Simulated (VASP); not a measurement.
# Fe (Im-3m) in VASP: notebook, part 2 of 2

VASP 6.6.1. Earlier steps stand in the parts before.

## (6) Single point, PBE

The input, INCAR:

```
SYSTEM = Fe
PREC     = Accurate       ! precision mode
ENCUT    = 600            ! plane-wave cutoff, eV
EDIFF    = 1E-6           ! SCF threshold, eV
ISMEAR   = 1              ! smearing method
SIGMA    = 0.03           ! smearing width, eV
LREAL    = .False.        ! projectors in reciprocal space
LASPH    = .True.         ! aspherical terms in the spheres
NELM     = 120            ! most SCF steps
ALGO     = Normal         ! electronic algorithm
ISIF     = 2              ! what is computed and relaxed
LWAVE    = .False.        ! write WAVECAR
LCHARG   = .False.        ! write CHGCAR
GGA      = PE             ! functional
NBANDS   = 10             ! bands
GGA_COMPAT= .False.
```

The input, KPOINTS:

```
regular mesh
0
Gamma
  16 16 16
  0 0 0
```

The input, POSCAR:

```
Fe
1.0
   -1.3807996972      1.3807996972      1.3807996972
    1.3807996972     -1.3807996972      1.3807996972
    1.3807996972      1.3807996972     -1.3807996972
Fe
1
Direct
    0.0000000000      0.0000000000      0.0000000000
```

Potentials or basis: VASP PAW PBE potentials, release 64 (Fe).

The run is started by

```sh
cat potpaw_PBE.64/Fe/POTCAR > POTCAR
mpirun -np 1 vasp_std > vasp.out
```

OUTCAR:

```text
SYSTEM = Fe
   PREC = Accurate
   ENCUT = 600
   EDIFF = 1E-6
   ISMEAR = 1
   LREAL = .False.
   LASPH = .True.
   NELM = 120
   ISIF = 2
   GGA = PE

 ion  position               nearest neighbor table
   1  0.000  0.000  0.000-

  LATTYP: Found a body centered cubic cell.
 ALAT       =     2.7615993944

  Lattice vectors:

 A1 = (  -1.3807996972,   1.3807996972,   1.3807996972)
 A2 = (   1.3807996972,  -1.3807996972,   1.3807996972)
 A3 = (   1.3807996972,   1.3807996972,  -1.3807996972)

Analysis of symmetry for initial positions (statically):
=====================================================================
 Subroutine PRICEL returns:
 Original cell was already a primitive cell.

 Routine SETGRP: Setting up the symmetry group for a
 body centered cubic supercell.

 Subroutine GETGRP returns: Found 48 space group operations
 (whereof 48 operations were pure point group operations)
 out of a pool of 48 trial point group operations.

The static configuration has the point symmetry O_h .

Analysis of symmetry for dynamics (positions and initial velocities):
=====================================================================
 Subroutine PRICEL returns:
 Original cell was already a primitive cell.

 Routine SETGRP: Setting up the symmetry group for a
 body centered cubic supercell.

 Subroutine GETGRP returns: Found 48 space group operations
 (whereof 48 operations were pure point group operations)
 out of a pool of 48 trial point group operations.

The dynamic configuration has the point symmetry O_h .

 Subroutine INISYM returns: Found 48 space group operations
 (whereof 48 operations are pure point group operations),
 and found     1 'primitive' translations

----------------------------------------------------------------------------------------

                                     Primitive cell
[... 112 lines left out ...]
  Thomas-Fermi vector in A             =   2.606139
   LORBIT       =      0    0 simple, 1 ext, 2 COOP (PROOUT), +10 PAW based schemes
   GGA     = PE    functional components
   LHFCALC =     F    Hartree Fock is set to
   AEXX    =    0.0000 exact exchange contribution
   IVDW    =     0    specifies the selected vdW correction
   LEPSILON=     F    determine dielectric tensor
   LRPA    =     F    only Hartree local field effects (RPA)
 non-spin polarized calculation
 Methfessel and Paxton  Order N= 1 SIGMA  =   0.03
  energy-cutoff  :      600.00
  volume of cell :       10.53
 maximum number of plane-waves:       370
   NGX =  9   NGY =  9   NGZ =  9

 number of electron       7.9999995 magnetization

 Free energy of the ion-electron system (eV)
  ---------------------------------------------------
  ext. energy  EPLUGINS =         0.00000000
  ---------------------------------------------------
  free energy    TOTEN  =        -7.76186605 eV

  energy without entropy =       -7.76150346  energy(sigma->0) =       -7.76174519

 E-fermi :   6.6983     XC(G=0): -13.5952

 val. band max:        6.6950473217   @ k =   0.3125   0.1875   0.0625
 cond. band min:       6.6993969756   @ k =   0.1250   0.0625  -0.0000
 fundamental gap:      0.0043496539
 Fermi energy:         6.6983175588

 k-point     1 :       0.0000    0.0000    0.0000
  band No.  band energies     occupation
      1      -2.1796      2.00000
      2       4.9089      2.00000
      3       4.9089      2.00000
      4       4.9089      2.00000
      5       6.6412      2.02154
      6       6.6412      2.02154
      7      32.3106      0.00000
      8      32.3106      0.00000
      9      32.3106      0.00000
     10      38.0643      0.00000
[... 287 lines left out ...]
 k-point    24 :       0.2500    0.1875   -0.0000
  band No.  band energies     occupation
      1       2.2322      2.00000
      2       3.8346      2.00000
      3       4.3116      2.00000
      4       6.3648      2.00000
      5       6.9771     -0.00000
      6       8.5514      0.00000
      7      19.8859      0.00000
      8      22.0161      0.00000
      9      28.3071      0.00000
     10      33.7184      0.00000

 [... further k-points ...]

------------------------ aborting loop because EDIFF is reached ----------------------------------------

  FORCE on cell =-STRESS in cart. coord.  units (eV):
  Direction    XX          YY          ZZ          XY          YZ          ZX
  --------------------------------------------------------------------------------------
  -------------------------------------------------------------------------------------
  Total       -0.1125029     -0.1125029     -0.1125029      0.0000000      0.0000000     -0.0000000
  in kB      -17.1167877    -17.1167877    -17.1167877      0.0000000      0.0000000     -0.0000000
  external PRESSURE =     -17.1167877 kB  Pullay stress =       0.0000000 kB

 VOLUME and BASIS-vectors are now :
 -----------------------------------------------------------------------------
  energy-cutoff  :      600.00
  volume of cell :       10.53
      direct lattice vectors                 reciprocal lattice vectors
    -1.380799697  1.380799697  1.380799697     0.000000000  0.362109002  0.362109002
     1.380799697 -1.380799697  1.380799697     0.362109002  0.000000000  0.362109002
     1.380799697  1.380799697 -1.380799697     0.362109002  0.362109002  0.000000000

 POSITION                                       TOTAL-FORCE (eV/Angst)
 -----------------------------------------------------------------------------------
      0.00000      0.00000      0.00000         0.000000      0.000000      0.000000
 -----------------------------------------------------------------------------------
    total drift:                                0.000000     -0.000000      0.000000

  FREE ENERGIE OF THE ION-ELECTRON SYSTEM (eV)
  ---------------------------------------------------
  free  energy   TOTEN  =        -7.7618660507 eV

  energy  without entropy=       -7.7615034602  energy(sigma->0) =       -7.76174519
```

OSZICAR:

```text
N       E                     dE             d eps       ncg     rms          rms(c)
DAV:   1     0.206201095833E+02    0.20620E+02   -0.48003E+03  3038   0.118E+03
DAV:   2    -0.861928330922E+01   -0.29239E+02   -0.27902E+02  2936   0.143E+02
DAV:   3    -0.922460229512E+01   -0.60532E+00   -0.59661E+00  3186   0.257E+01
DAV:   4    -0.922725406560E+01   -0.26518E-02   -0.26512E-02  3126   0.159E+00
DAV:   5    -0.922727225809E+01   -0.18192E-04   -0.18193E-04  3148   0.129E-01    0.119E+01
DAV:   6    -0.787371468533E+01    0.13536E+01   -0.11589E+01  3130   0.535E+01    0.202E+00
DAV:   7    -0.778000336261E+01    0.93711E-01   -0.62467E-01  3178   0.120E+01    0.930E-01
DAV:   8    -0.776515913794E+01    0.14844E-01   -0.13499E-02  4330   0.115E+00    0.329E-01
DAV:   9    -0.776186152113E+01    0.32976E-02   -0.17458E-03  3528   0.339E-01    0.570E-02
DAV:  10    -0.776187444058E+01   -0.12919E-04   -0.73640E-06  3196   0.249E-02    0.395E-02
DAV:  11    -0.776186609494E+01    0.83456E-05   -0.94498E-07  1852   0.739E-03    0.186E-03
DAV:  12    -0.776186605073E+01    0.44206E-07   -0.36638E-08  1514   0.276E-03
   1 F= -.77618661E+01 E0= -.77617452E+01  d E =-.362590E-03
```

Run time: 13 s. Hardware: 1 thread of Intel Xeon Platinum 8375C at 2.90GHz (Ice Lake), shared host; peak memory 0.14 GiB.

Results:

```yaml
Free_energy: -7.7619 eV
Pressure: -1.7 GPa
Band_gap_on_the_k_mesh: zero (bands 4 and 5 overlap by 2.03 eV)
```

Caveat: the run has no spin polarisation. Spin polarisation is off, so any magnetic state and its effect on volume and gap are missing.

## (7) Summary

| smearing | gap on the mesh (eV) | pressure (GPa) |
| --- | --- | --- |
| gaussian 0.2 eV | none | -0.9 |
| gaussian 0.3 eV | none | 0.0 |
| gaussian 0.6 eV | none | 3.3 |
| gaussian 1 eV | none | 8.2 |
| methfessel-paxton 0.03 eV | none | -1.7 |

Alike in all rows: task single point; level PBE; potentials or basis VASP PAW PBE potentials, release 64 (Fe); no spin polarisation; cell as given; k mesh 16 × 16 × 16; cutoff (eV) 600.

Caveats: the run has no spin polarisation; so wide a smearing shifts energies and pressures (at least some runs); the cell stands under pressure (at least some runs).

Total energies depend on the potentials used, so only differences within one code and one set of settings carry meaning.
